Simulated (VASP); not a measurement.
# Al11Ga5As16 (P1) in VASP: further runs, part 2 of 2

VASP 6.6.1. The steps go on from the part before.

### Step 3. Single point, PBEsol

INCAR

```
SYSTEM = Al11Ga5As16
PREC = Accurate ; ENCUT = 500
EDIFF = 1E-6 ; ISMEAR = -1
SIGMA = 0.05 ; LREAL = Auto
LASPH = .TRUE. ; NELM = 120
ALGO = Normal ; ISIF = 2
LWAVE = .FALSE. ; LCHARG = .TRUE.
GGA = PS ; LELF = .TRUE.
LVHAR = .TRUE. ; ISYM = -1
NBANDS = 321 ; GGA_COMPAT = .FALSE.
KPAR = 1
```

KPOINTS

```
explicit points
1
Reciprocal
  0.25000000   0.25000000   0.25000000 1
```

POSCAR

```
Al11Ga5As16
1.0
   11.9822903264      0.0000000008      0.0000000000
    0.0000009996     13.8629384202      0.0000000000
    0.0000000000      0.0000000000     13.1639793144
Al Ga As
33 15 48
Direct
    0.0007990000      0.1663950000      0.0002540000
    0.0005970000      0.1669450000      0.5000720000
    0.3336780000      0.1664140000      0.0001840000
    0.3338900000      0.1663530000      0.5003340000
    0.1674500000      0.4167260000      0.5000060000
    0.0006690000      0.6663940000      0.0004010000
    0.0010400000      0.6668430000      0.4998600000
    0.6671350000      0.1664220000      0.0000300000
    0.6673150000      0.1664920000      0.4999370000
    0.5004120000      0.4166540000      0.9998600000
    0.5001000000      0.4168490000      0.4999000000
    0.3336410000      0.6664240000      0.0000640000
    0.8341160000      0.4168430000      0.9999550000
    0.8339440000      0.4166980000      0.4997340000
    0.6674470000      0.6664650000      0.9997420000
    0.6666500000      0.6671180000      0.5000590000
    0.5002300000      0.9167420000      0.9997920000
    0.8342840000      0.9166840000      0.9997630000
    0.8336920000      0.9169480000      0.5003130000
    0.1668940000      0.0835310000      0.2503470000
    0.1666370000      0.0838370000      0.7503200000
    0.9999830000      0.3335120000      0.2499150000
    0.1669910000      0.5837680000      0.2502560000
    0.1663900000      0.5832020000      0.7502680000
    0.9996440000      0.8332270000      0.2502350000
    0.9999630000      0.8333600000      0.7502290000
    0.8327060000      0.0835360000      0.2499910000
    0.8326180000      0.0836430000      0.7502440000
    0.6662710000      0.3336160000      0.2501260000
    0.6663760000      0.3334450000      0.7504060000
    0.4996320000      0.5836660000      0.2502110000
    0.8332950000      0.5832780000      0.7500580000
    0.6665170000      0.8334960000      0.2499560000
    0.1674110000      0.4165900000      0.0003380000
    0.3340900000      0.6670050000      0.5006610000
    0.1673970000      0.9164780000      0.0007010000
    0.1673650000      0.9167010000      0.5005920000
    0.5003610000      0.9164490000      0.5004380000
    0.0003300000      0.3335340000      0.7506670000
    0.4996650000      0.0833720000      0.2509170000
    0.4996230000      0.0833930000      0.7505210000
    0.3334260000      0.3334930000      0.2502880000
    0.3333950000      0.3338870000      0.7509280000
    0.4996960000      0.5838870000      0.7502940000
    0.3331890000      0.8339740000      0.2505390000
    0.3330610000      0.8338170000      0.7504740000
    0.8331210000      0.5835080000      0.2506060000
    0.6663380000      0.8334430000      0.7505130000
    0.9999450000      0.1668090000      0.1873320000
    0.9998400000      0.1670270000      0.6872570000
    0.3337330000      0.1670590000      0.1874330000
    0.3336860000      0.1673630000      0.6876220000
    0.1671020000      0.4169240000      0.1873730000
    0.1670730000      0.4165870000      0.6872960000
    0.9999650000      0.6665990000      0.1874430000
    0.0000090000      0.6668830000      0.6870040000
    0.6662130000      0.1669260000      0.1872270000
    0.6660640000      0.1668590000      0.6871750000
    0.4997900000      0.4170880000      0.1871460000
    0.4999000000      0.4173200000      0.6872730000
    0.3335570000      0.6676140000      0.1872560000
    0.3333900000      0.6672770000      0.6875840000
    0.1667670000      0.9167860000      0.1876260000
    0.1667620000      0.9171990000      0.6874740000
    0.8334460000      0.4170850000      0.1871280000
    0.8335490000      0.4166100000      0.6870610000
    0.6667390000      0.6666860000      0.1870860000
    0.6665870000      0.6669380000      0.6873440000
    0.4998390000      0.9171180000      0.1872630000
    0.5000550000      0.9169520000      0.6875210000
    0.8333430000      0.9169370000      0.1869840000
    0.8333420000      0.9169180000      0.6873870000
    0.1670590000      0.0829700000      0.4374650000
    0.1670770000      0.0827280000      0.9374770000
    0.0006270000      0.3334800000      0.4370410000
    0.0006900000      0.3330740000      0.9375660000
    0.5003380000      0.0828070000      0.4377380000
    0.5002940000      0.0832500000      0.9373690000
    0.3336700000      0.3328840000      0.4372160000
    0.3334490000      0.3330660000      0.9377180000
    0.1675770000      0.5833260000      0.4373830000
    0.1670350000      0.5828970000      0.9373510000
    0.0004380000      0.8334660000      0.4374260000
    0.0008470000      0.8330210000      0.9373780000
    0.8339520000      0.0833760000      0.4370960000
    0.8337850000      0.0833360000      0.9372890000
    0.6667500000      0.3333090000      0.4372080000
    0.6671510000      0.3330580000      0.9374150000
    0.5000450000      0.5834020000      0.4373180000
    0.5002890000      0.5832930000      0.9372590000
    0.3333840000      0.8332500000      0.4377500000
    0.3332810000      0.8331260000      0.9374730000
    0.8335080000      0.5835640000      0.4375140000
    0.8339560000      0.5832690000      0.9370460000
    0.6668880000      0.8334450000      0.4371020000
    0.6670150000      0.8331810000      0.9374430000
```

Potentials or basis: VASP PAW PBE potentials, release 64 (Al, Ga_d, As).

Command:

```bash
> cat potpaw_PBE.64/Al/POTCAR potpaw_PBE.64/Ga_d/POTCAR potpaw_PBE.64/As/POTCAR > POTCAR
> mpirun -np 4 vasp_std > vasp.out
```

OUTCAR:

```text
SYSTEM = Al11Ga5As16
   PREC = Accurate
   ENCUT = 500
   EDIFF = 1E-6
   ISMEAR = -1
   LREAL = Auto
   LASPH = .TRUE.
   NELM = 120
   ISIF = 2
   GGA = PS
   ISYM = -1

 ion  position               nearest neighbor table
   1  0.001  0.166  0.000-  74 2.45  86 2.45  76 2.45  49 2.46
   2  0.001  0.167  0.500-  73 2.45  85 2.45  75 2.45  50 2.46
[... 681 lines left out ...]
  -------------------------------------------------------------------------------------
  Total        3.5234528      3.5119677      3.7856305      0.8506066     -0.1379610      0.5682590
  in kB        2.5816461      2.5732310      2.7737446      0.6232425     -0.1010845      0.4163653
  external PRESSURE =       2.6428739 kB  Pullay stress =       0.0000000 kB

 VOLUME and BASIS-vectors are now :
 -----------------------------------------------------------------------------
  energy-cutoff  :      500.00
  volume of cell :     2186.67
      direct lattice vectors                 reciprocal lattice vectors
    11.982290326  0.000000001  0.000000000     0.083456499 -0.000000006  0.000000000
     0.000001000 13.862938420  0.000000000    -0.000000000  0.072134779  0.000000000
     0.000000000  0.000000000 13.163979314     0.000000000  0.000000000  0.075964872

 POSITION                                       TOTAL-FORCE (eV/Angst)
 -----------------------------------------------------------------------------------
      0.00957      2.30672      0.00334         0.000199      0.002028     -0.003232
      0.00715      2.31435      6.58294         0.005800     -0.006817      0.005277
      3.99823      2.30699      0.00242         0.003123      0.001138     -0.000265
      4.00077      2.30614      6.58639         0.003338      0.002469     -0.007147
      2.00643      5.77705      6.58207         0.005954     -0.007622     -0.000670
      0.00802      9.23818      0.00528        -0.004055      0.006351     -0.004901
[... 88 lines left out ...]
      7.99085     11.55400      5.75400        -0.003743      0.004011      0.004951
      7.99237     11.55034     12.34048        -0.002922     -0.001677     -0.015495
 -----------------------------------------------------------------------------------
    total drift:                               -0.039011     -0.023819     -0.005590

  FREE ENERGIE OF THE ION-ELECTRON SYSTEM (eV)
  ---------------------------------------------------
  free  energy   TOTEN  =      -467.8567267343 eV

  energy  without entropy=     -467.8567264860  energy(sigma->0) =     -467.85672661
```

Run time: 12 min. Hardware: 4 MPI ranks of AMD EPYC 7R43 (Zen 3), shared host; peak memory 0.71 GiB.

Results:

| Property | Result |
| --- | --- |
| Free energy | -467.8567 eV |
| Pressure | 0.3 GPa |
| Largest force | 0.023 eV/Å |
| Band gap on the k mesh | 1.67 eV |

Forces in eV/Å, atoms in the order of the input:
```
Al   0.000  0.002 -0.003
Al   0.006 -0.007  0.005
Al   0.003  0.001  0.000
Al   0.003  0.002 -0.007
Al   0.006 -0.008 -0.001
Al  -0.004  0.006 -0.005
Al  -0.001  0.005  0.005
Al   0.001  0.013  0.008
Al  -0.010  0.007  0.008
Al   0.004  0.008  0.010
Al   0.000 -0.001  0.014
Al   0.003  0.014  0.003
Al  -0.007  0.007  0.001
Al  -0.003 -0.003  0.010
Al  -0.006  0.004  0.009
Al  -0.002 -0.002  0.008
Al  -0.001  0.007  0.012
Al  -0.007  0.005  0.011
Al   0.004  0.001 -0.004
Al  -0.004 -0.001  0.001
Al   0.007  0.006  0.008
Al   0.003  0.000  0.007
Al   0.001  0.000  0.003
Al   0.007  0.008  0.001
Al   0.011  0.005  0.004
Al  -0.002 -0.001  0.002
Al   0.012 -0.009  0.008
Al   0.005  0.001  0.004
Al  -0.003  0.002  0.002
Al  -0.005 -0.003 -0.006
Al   0.000 -0.003  0.004
Al  -0.004  0.007  0.000
Al  -0.007 -0.001  0.008
Ga  -0.005 -0.004  0.005
Ga   0.001  0.005  0.008
Ga  -0.003  0.002  0.003
Ga   0.005 -0.009  0.005
Ga  -0.006  0.003  0.001
Ga  -0.009 -0.003  0.002
Ga  -0.002  0.001  0.000
Ga  -0.001  0.004 -0.003
Ga  -0.001 -0.005  0.003
Ga  -0.003 -0.004  0.004
Ga  -0.008  0.001  0.004
Ga   0.005  0.000  0.022
Ga   0.012 -0.005 -0.011
Ga  -0.001 -0.002  0.000
Ga  -0.010  0.001 -0.001
As   0.004  0.008 -0.007
As   0.000  0.013 -0.001
As   0.009  0.000  0.007
As   0.009  0.002  0.000
As   0.009  0.000 -0.012
As   0.006 -0.005  0.001
As  -0.009 -0.008  0.001
As   0.003 -0.006 -0.003
As  -0.003 -0.010 -0.001
As   0.000 -0.005 -0.003
As  -0.008  0.004 -0.005
As  -0.001  0.011  0.001
As   0.002  0.009 -0.006
As   0.004 -0.002 -0.001
As   0.001  0.002 -0.012
As   0.013 -0.005 -0.012
As  -0.002  0.011  0.004
As   0.010 -0.004  0.003
As   0.010 -0.002 -0.004
As   0.001  0.004 -0.003
As   0.001  0.003 -0.006
As  -0.004 -0.010  0.009
As  -0.001  0.004 -0.006
As  -0.005 -0.001  0.004
As  -0.003 -0.007  0.003
As  -0.003 -0.011 -0.001
As   0.000 -0.002 -0.004
As   0.006  0.002 -0.007
As  -0.004 -0.007 -0.008
As  -0.004 -0.008 -0.015
As  -0.004 -0.001 -0.003
As  -0.011  0.001 -0.015
As   0.001  0.007  0.005
As  -0.006 -0.013  0.000
As   0.000  0.001 -0.004
As   0.006 -0.006  0.006
As  -0.002 -0.006  0.001
As  -0.002 -0.001 -0.006
As  -0.003 -0.008 -0.005
As   0.003 -0.006 -0.009
As  -0.006  0.010  0.000
As  -0.002 -0.003 -0.015
As   0.004  0.006 -0.008
As  -0.002 -0.009 -0.013
As   0.002 -0.007 -0.014
As   0.004 -0.005  0.001
As  -0.004  0.004  0.005
As  -0.003 -0.002 -0.015
```

Caveat: the PAW data sets were made with another functional, which shifts forces and pressure a little; a shifted mesh leaves out Γ, where band edges can lie. A k mesh can miss the band edges.
